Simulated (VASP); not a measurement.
# La (P6_3/mmc) in VASP: further runs

Runs on La. Level: PBE. Tasks: single point.

Program: VASP 6.6.1. These are calculated values, not measurements. Logs are shortened: lines on timing, memory, paths and dates and some standing lists are left out, and cuts for length are marked.

**1. The cell of the first run**

The structure is hexagonal, space group P6_3/mmc (No. 194). Conventional cell: a = 2.880 Å, b = 2.880 Å, c = 9.326 Å, α = 90.00°, β = 90.00°, γ = 120.00°. Within 3.8 Å of La (site symmetry -3m) lie 12 La at 2.86 to 2.88 Å. La (site symmetry -6m2) has 12 La at 2.86 to 2.88 Å within 3.8 Å.

**2. Single point, PBE**

The input, INCAR:

```
PREC = Accurate
ENCUT = 520
EDIFF = 1E-6
ISMEAR = -1
SIGMA = 0.08
LREAL = False
LASPH = True
NELM = 80
ALGO = Normal
ISIF = 2
LWAVE = False
LCHARG = False
GGA = PE
NBANDS = 30
```

The input, KPOINTS:

```
regular mesh
0
Gamma
  9 9 3
```

The input, POSCAR:

```
La
1.0
    2.8802726503      0.0000000000      0.0000000000
   -1.4401363251      2.4943892850      0.0000000000
    0.0000000000      0.0000000000      9.3257154580
La
4
Direct
    0.0000000000      0.0000000000      0.0000000000
    0.0000000000      0.0000000000      0.5000000000
    0.3333333333      0.6666666667      0.2500000000
    0.6666666667      0.3333333333      0.7500000000
```

Potentials or basis: VASP PAW PBE potentials, release 64 (La).

Command:

```console
$ cat potpaw_PBE.64/La/POTCAR > POTCAR
$ mpirun -np 1 vasp_std > vasp.out
```

OUTCAR:

```text
PREC = Accurate
   ENCUT = 520
   EDIFF = 1E-6
   ISMEAR = -1
   LREAL = False
   LASPH = True
   NELM = 80
   ISIF = 2
   GGA = PE

 ion  position               nearest neighbor table
   1  0.000  0.000  0.000-   3 2.86   4 2.86   3 2.86   4 2.86   4 2.86   3 2.86
   2  0.000  0.000  0.500-   3 2.86   4 2.86   3 2.86   4 2.86   4 2.86   3 2.86
   3  0.333  0.667  0.250-   1 2.86   2 2.86   1 2.86   2 2.86   1 2.86   2 2.86
   4  0.667  0.333  0.750-   1 2.86   2 2.86   1 2.86   2 2.86   1 2.86   2 2.86

  LATTYP: Found a hexagonal cell.
 ALAT       =     2.8802726503
 C/A-ratio  =     3.2377891229

  Lattice vectors:

 A1 = (   2.8802726503,   0.0000000000,   0.0000000000)
 A2 = (  -1.4401363251,   2.4943892850,   0.0000000000)
 A3 = (   0.0000000000,   0.0000000000,   9.3257154580)

Analysis of symmetry for initial positions (statically):
=====================================================================
 Subroutine PRICEL returns:
 Original cell was already a primitive cell.

 Routine SETGRP: Setting up the symmetry group for a
 hexagonal supercell.

 Subroutine GETGRP returns: Found 24 space group operations
 (whereof 12 operations were pure point group operations)
 out of a pool of 24 trial point group operations.

The static configuration has the point symmetry D_3d.
 The point group associated with its full space group is D_6h.

Analysis of symmetry for dynamics (positions and initial velocities):
=====================================================================
 Subroutine PRICEL returns:
 Original cell was already a primitive cell.

 Routine SETGRP: Setting up the symmetry group for a
 hexagonal supercell.

 Subroutine GETGRP returns: Found 24 space group operations
 (whereof 12 operations were pure point group operations)
 out of a pool of 24 trial point group operations.

The dynamic configuration has the point symmetry D_3d.
 The point group associated with its full space group is D_6h.

 Subroutine INISYM returns: Found 24 space group operations
 (whereof 12 operations are pure point group operations),
 and found     1 'primitive' translations

----------------------------------------------------------------------------------------

                                     Primitive cell

  volume of cell :      67.0008

  direct lattice vectors                    reciprocal lattice vectors
     2.880272650  0.000000000  0.000000000     0.347189354  0.200449867  0.000000000
    -1.440136325  2.494389285  0.000000000     0.000000000  0.400899734  0.000000000
     0.000000000  0.000000000  9.325715458     0.000000000  0.000000000  0.107230379

  length of vectors
     2.880272650  2.880272650  9.325715458     0.400899734  0.400899734  0.107230379

  position of ions in fractional coordinates (direct lattice)
     0.000000000  0.000000000  0.000000000
     0.000000000  0.000000000  0.500000000
     0.333333333  0.666666667  0.250000000
     0.666666667  0.333333333  0.750000000

  ion indices of the primitive-cell ions
   primitive index   ion index
                 1           1
                 2           2
                 3           3
                 4           4

----------------------------------------------------------------------------------------

 KPOINTS: regular mesh

Automatic generation of k-mesh.
 Grid dimensions read from file:
 generate k-points for:    9    9    3

 Generating k-lattice:

  Cartesian coordinates                     Fractional coordinates (reciprocal lattice)
     0.038576595  0.022272207  0.000000000     0.111111111  0.000000000  0.000000000
     0.000000000  0.044544415  0.000000000     0.000000000  0.111111111  0.000000000
     0.000000000  0.000000000  0.035743460     0.000000000  0.000000000  0.333333333

  Length of vectors
     0.044544415  0.044544415  0.035743460

  Shift w.r.t. Gamma in fractional coordinates (k-lattice)
     0.000000000  0.000000000  0.000000000

 Subroutine IBZKPT returns following result:
 ===========================================

 Found     24 irreducible k-points:

 Following reciprocal coordinates:
            Coordinates               Weight
  0.000000  0.000000  0.000000      1.000000
  0.111111  0.000000  0.000000      6.000000
  0.222222  0.000000  0.000000      6.000000
  0.333333 -0.000000  0.000000      6.000000
  0.444444  0.000000  0.000000      6.000000
  0.111111  0.111111  0.000000      6.000000
[... 16 lines left out ...]
  0.333333  0.222222  0.333333     24.000000
  0.333333  0.333333  0.333333      4.000000
   k-points           NKPTS =     24   k-points in BZ     NKDIM =     24   number of bands    NBANDS=     30
   number of dos      NEDOS =    301   number of ions     NIONS =      4
   total plane-waves  NPLWV =  40320
   dimension x,y,z NGX =    24 NGY =   24 NGZ =   70
   dimension x,y,z NGXF=    48 NGYF=   48 NGZF=  140
   ions per type =               4
   NGX,Y,Z   is equivalent  to a cutoff of  13.85, 13.85, 12.48 a.u.
   NGXF,Y,Z  is equivalent  to a cutoff of  27.71, 27.71, 24.96 a.u.
 SYSTEM =  unknown system
   PREC   = accura    normal or accurate (medium, high low for compatibility)
   ISTART =      0    job   : 0-new  1-cont  2-samecut
   ICHARG =      2    charge: 1-file 2-atom 10-const
   ISPIN  =      1    spin polarized calculation?
   LNONCOLLINEAR =      F non collinear calculations
   LSORBIT =      F    spin-orbit coupling
   LASPH  =      T    aspherical Exc in radial PAW
   ENCUT  =  520.0 eV  38.22 Ry    6.18 a.u.   5.36  5.36 17.34*2*pi/ulx,y,z
   NELM   =     80;   NELMIN=  2; NELMDL= -5     # of ELM steps
   EDIFF  = 0.1E-05   stopping-criterion for ELM
   LREAL  =      F    real-space projection
   EDIFFG = 0.1E-04   stopping-criterion for IOM
   NSW    =      0    number of steps for IOM
   IBRION =     -1    ionic relax: 0-MD 1-quasi-New 2-CG
   NFREE  =      0    steps in history (QN), initial steepest desc. (CG)
   ISIF   =      2    stress and relaxation
   ISYM   =      2    0-nonsym 1-usesym 2-fastsym
   POTIM  = 0.5000    time-step for ionic-motion
   TEBEG  =    0.0;   TEEND  =   0.0 temperature during run
   PSTRESS=    0.0 pullay stress
   NELECT =      44.0000    total number of electrons
   NUPDOWN=      -1.0000    fix difference up-down
   EMIN   =  10.00;   EMAX   =-10.00  energy-range for DOS
   EFERMI =   0.00;   METHOD = LEGACY
   ISMEAR =    -1;   SIGMA  =   0.08  broadening in eV -4-tet -1-fermi 0-gaus
   EFERMI_NEDOS =   21; number of points for ismear=-14 and -15
   IALGO  =     38    algorithm
   IMIX   =      4    mixing-type and parameters
     AMIX     =   0.40;   BMIX     =  1.00
     AMIX_MAG =   1.60;   BMIX_MAG =  1.00
  volume/ion in A,a.u.               =      16.75       113.04
  Fermi-wavevector in a.u.,A,eV,Ry     =   1.422981  2.689044 27.550091  2.024875
  Thomas-Fermi vector in A             =   2.543627
   LORBIT       =      0    0 simple, 1 ext, 2 COOP (PROOUT), +10 PAW based schemes
   GGA     = PE    functional components
   LHFCALC =     F    Hartree Fock is set to
   AEXX    =    0.0000 exact exchange contribution
   IVDW    =     0    specifies the selected vdW correction
   LEPSILON=     F    determine dielectric tensor
   LRPA    =     F    only Hartree local field effects (RPA)
 non-spin polarized calculation
  energy-cutoff  :      520.00
  volume of cell :       67.00
 maximum number of plane-waves:      1835
 NGX is ok and might be reduce to    24

 number of electron      43.9999996 magnetization

 Free energy of the ion-electron system (eV)
  ---------------------------------------------------
  ext. energy  EPLUGINS =         0.00000000
  ---------------------------------------------------
  free energy    TOTEN  =        -9.20477272 eV

  energy without entropy =       -9.14005495  energy(sigma->0) =       -9.17241384

 E-fermi :  18.8688     XC(G=0): -13.3319

 val. band max:       18.8375704032   @ k =   0.2222   0.2222   0.3333
 cond. band min:      18.8894653533   @ k =   0.2222   0.1111   0.3333
 fundamental gap:      0.0518949501
 Fermi energy:        18.8687504606

 k-point     1 :       0.0000    0.0000    0.0000
  band No.  band energies     occupation
      1     -15.7493      2.00000
      2     -14.6390      2.00000
      3     -14.6149      2.00000
      4     -13.0322      2.00000
      5      -2.2561      2.00000
      6       1.8569      2.00000
[... 22 lines left out ...]
     29      20.8182      0.00000
     30      21.0185      0.00000

 k-point     2 :       0.1111    0.0000    0.0000
  band No.  band energies     occupation
      1     -15.5448      2.00000
      2     -14.4568      2.00000
      3     -14.4329      2.00000
      4     -12.8993      2.00000
      5      -2.0192      2.00000
      6       1.8409      2.00000
[... 22 lines left out ...]
     29      20.9055      0.00000
     30      20.9390      0.00000

 k-point     3 :       0.2222    0.0000    0.0000
  band No.  band energies     occupation
      1     -14.9620      2.00000
      2     -13.9522      2.00000
      3     -13.9285      2.00000
      4     -12.5608      2.00000
      5      -1.3379      2.00000
      6       1.1448      2.00000
[... 22 lines left out ...]
     29      21.3979      0.00000
     30      21.4725      0.00000

 k-point     4 :       0.3333   -0.0000    0.0000
  band No.  band energies     occupation
      1     -14.1152      2.00000
      2     -13.2788      2.00000
      3     -13.2528      2.00000
      4     -12.2149      2.00000
      5      -0.6821      2.00000
      6      -0.6781      2.00000
[... 616 lines left out ...]
     29      21.2577      0.00000
     30      21.3788      0.00000

 k-point    23 :       0.3333    0.2222    0.3333
  band No.  band energies     occupation
      1     -12.8672      2.00000
      2     -12.7208      2.00000
      3     -12.3212      2.00000
      4     -12.1782      2.00000
      5      -1.1506      2.00000
      6      -0.9830      2.00000
[... 22 lines left out ...]
     29      21.3036      0.00000
     30      21.6113      0.00000

 k-point    24 :       0.3333    0.3333    0.3333
  band No.  band energies     occupation
      1     -12.3925      2.00000
      2     -12.3925      2.00000
      3     -12.3860      2.00000
      4     -12.3624      2.00000
      5      -0.6773      2.00000
      6      -0.6773      2.00000
[... 22 lines left out ...]
     29      21.3330      0.00000
     30      21.3330      0.00000

------------------------ aborting loop because EDIFF is reached ----------------------------------------

  FORCE on cell =-STRESS in cart. coord.  units (eV):
  Direction    XX          YY          ZZ          XY          YZ          ZX
  --------------------------------------------------------------------------------------
  -------------------------------------------------------------------------------------
  Total       37.3135202     37.3135202     37.2755242      0.0000000      0.0000000     -0.0000000
  in kB      892.2710707    892.2710707    891.3624789      0.0000000      0.0000000     -0.0000000
  external PRESSURE =     891.9682068 kB  Pullay stress =       0.0000000 kB

 VOLUME and BASIS-vectors are now :
 -----------------------------------------------------------------------------
  energy-cutoff  :      520.00
  volume of cell :       67.00
      direct lattice vectors                 reciprocal lattice vectors
     2.880272650  0.000000000  0.000000000     0.347189354  0.200449867  0.000000000
    -1.440136325  2.494389285  0.000000000     0.000000000  0.400899734  0.000000000
     0.000000000  0.000000000  9.325715458     0.000000000  0.000000000  0.107230379

 POSITION                                       TOTAL-FORCE (eV/Angst)
 -----------------------------------------------------------------------------------
      0.00000      0.00000      0.00000         0.000000      0.000000     -0.000000
      0.00000      0.00000      4.66286         0.000000      0.000000     -0.000000
     -0.00000      1.66293      2.33143         0.000000     -0.000000      0.000000
      1.44014      0.83146      6.99429        -0.000000      0.000000      0.000000
 -----------------------------------------------------------------------------------
    total drift:                               -0.000000      0.000000     -0.000000

  FREE ENERGIE OF THE ION-ELECTRON SYSTEM (eV)
  ---------------------------------------------------
  free  energy   TOTEN  =        -9.2047727212 eV

  energy  without entropy=       -9.1400549538  energy(sigma->0) =       -9.17241384
```

It took 39 s on 1 thread of Intel Xeon 6975P-C (Granite Rapids), shared host; peak memory 0.21 GiB.

Results:

- Free energy: -9.2048 eV
- Pressure: 89.2 GPa
- Band gap on the k mesh: zero (bands 22 and 23 overlap by 2.33 eV)

Levels at points of the mesh, in eV from the Fermi level:
```
           k point  band 19  band 20  band 21  band 22  band 23  band 24  band 25  band 26
(0.00, 0.00, 0.00)    -1.15     0.43     0.47     0.66     1.06     1.06     1.34     1.34
```

Caveat: the cell stands under pressure; spin-orbit coupling is left out, which moves the levels of the heavy elements.

**3. Single point, PBE (16.75 Å³/atom)**

The input, INCAR:

```
SYSTEM = La
PREC = Accurate ; ENCUT = 520
EDIFF = 1E-6 ; ISMEAR = -1
SIGMA = 0.08 ; LREAL = .FALSE.
LASPH = .TRUE. ; NELM = 100
ALGO = Normal ; ISIF = 2
LWAVE = .FALSE. ; LCHARG = .TRUE.
GGA = PE ; LELF = .TRUE.
LVHAR = .TRUE. ; NBANDS = 30
```

The input, KPOINTS:

```
regular mesh
0
G
  9 9 3
  0 0 0
```

POSCAR is that of step 2.

Potentials or basis: VASP PAW PBE potentials, release 64 (La).

Command:

```console
$ cat potpaw_PBE.64/La/POTCAR > POTCAR
$ mpirun -np 1 vasp_std > vasp.out
```

It took 39 s on 1 thread of Intel Xeon 6975P-C (Granite Rapids), shared host; peak memory 0.21 GiB.

The run converged. Its results:

| Quantity | Value |
| --- | --- |
| Free energy | -9.2048 eV |
| Pressure | 89.2 GPa |
| Band gap on the k mesh | zero (bands 22 and 23 overlap by 2.33 eV) |

Stress tensor (GPa, compression positive):
```
89.23  0.00  0.00
 0.00 89.23  0.00
 0.00  0.00 89.14
```

Levels at points of the mesh, in eV from the Fermi level:
| k point | band 20 | band 21 | band 22 | band 23 | band 24 | band 25 |
| --- | --- | --- | --- | --- | --- | --- |
| (0.00, 0.00, 0.00) | 0.43 | 0.47 | 0.66 | 1.06 | 1.06 | 1.34 |

Caveat: the cell stands under pressure; spin-orbit coupling is left out, which moves the levels of the heavy elements.

The gap in the log of VASP goes by the Fermi energy; the results here count the filled bands.